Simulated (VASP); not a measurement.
Here is a VASP 6.6.1 calculation.

Contents of POSCAR:

```
MgSe
1.0
    0.0285486949      2.9728359034      2.9442872085
    2.9728359034      0.0285486949      2.9442872085
    3.0013845982      3.0013845982     -0.0000000001
Mg Se
1 1
Direct
    0.0018730867      0.0018730867     -0.0018730867
    0.2481269133      0.2481269133      0.2518730867
```

File INCAR.step1:

```
SYSTEM = MgSe
PREC     = Accurate       ! precision mode
ENCUT    = 660            ! plane-wave cutoff, eV
ISMEAR   = 0              ! smearing method
SIGMA    = 0.01           ! smearing width, eV
LREAL    = .FALSE.        ! projectors in reciprocal space
LASPH    = .TRUE.         ! aspherical terms in the spheres
NELM     = 200            ! most SCF steps
MAGMOM   = 0 0 0 0 0 0    ! initial moments
LSORBIT  = .TRUE.         ! spin-orbit coupling
GGA_COMPAT= .FALSE.      
NBANDS   = 20             ! bands
GGA      = PE             ! functional
ALGO     = Normal         ! electronic algorithm
EDIFF    = 1E-5           ! SCF threshold, eV
LWAVE    = .TRUE.         ! write WAVECAR
LCHARG   = .FALSE.        ! write CHGCAR
```

INCAR.step2

```
SYSTEM = MgSe
PREC     = Accurate       ! precision mode
ENCUT    = 660            ! plane-wave cutoff, eV
EDIFF    = 1E-6           ! SCF threshold, eV
ISMEAR   = 0              ! smearing method
SIGMA    = 0.01           ! smearing width, eV
LREAL    = .FALSE.        ! projectors in reciprocal space
LASPH    = .TRUE.         ! aspherical terms in the spheres
NELM     = 200            ! most SCF steps
ALGO     = Normal         ! electronic algorithm
ISIF     = 2              ! what is computed and relaxed
LWAVE    = .FALSE.        ! write WAVECAR
LCHARG   = .TRUE.         ! write CHGCAR
MAGMOM   = 0 0 0 0 0 0    ! initial moments
LORBIT   = 11             ! projections on sites
LSORBIT  = .TRUE.         ! spin-orbit coupling
GGA_COMPAT= .FALSE.      
LORBMOM  = .TRUE.       
METAGGA  = R2SCAN         ! meta-GGA
LMIXTAU  = .TRUE.       
LVHAR    = .TRUE.       
NBANDS   = 20             ! bands
ISTART   = 1
```

The input KPOINTS:

```
regular mesh
0
G
  6 6 6
  0 0 0
```

Potentials or basis: VASP PAW PBE potentials, release 64 (Mg, Se).

Command:

```sh
$ cat potpaw_PBE.64/Mg/POTCAR potpaw_PBE.64/Se/POTCAR > POTCAR
$ cp INCAR.step1 INCAR
$ mpirun -np 1 vasp_ncl > vasp.out
$ cp INCAR.step2 INCAR
$ mpirun -np 1 vasp_ncl > vasp.out
```

Task: Estimate the net moment.

Result: 0.00 μB per cell.

Task: Estimate the pressure.

Result: 0.3 GPa.

Moments on the atoms (μB; x, y, z):
```
Mg  0.00 0.00 0.00
Se  0.00 0.00 0.00
```

Caveat: the PAW data sets were made with another functional, which shifts forces and pressure a little.

The r2SCAN single point with spin-orbit coupling behind this (2 atoms in its input) took 23 min on one MPI rank of virtual AMD Turin. The host was shared with other jobs.
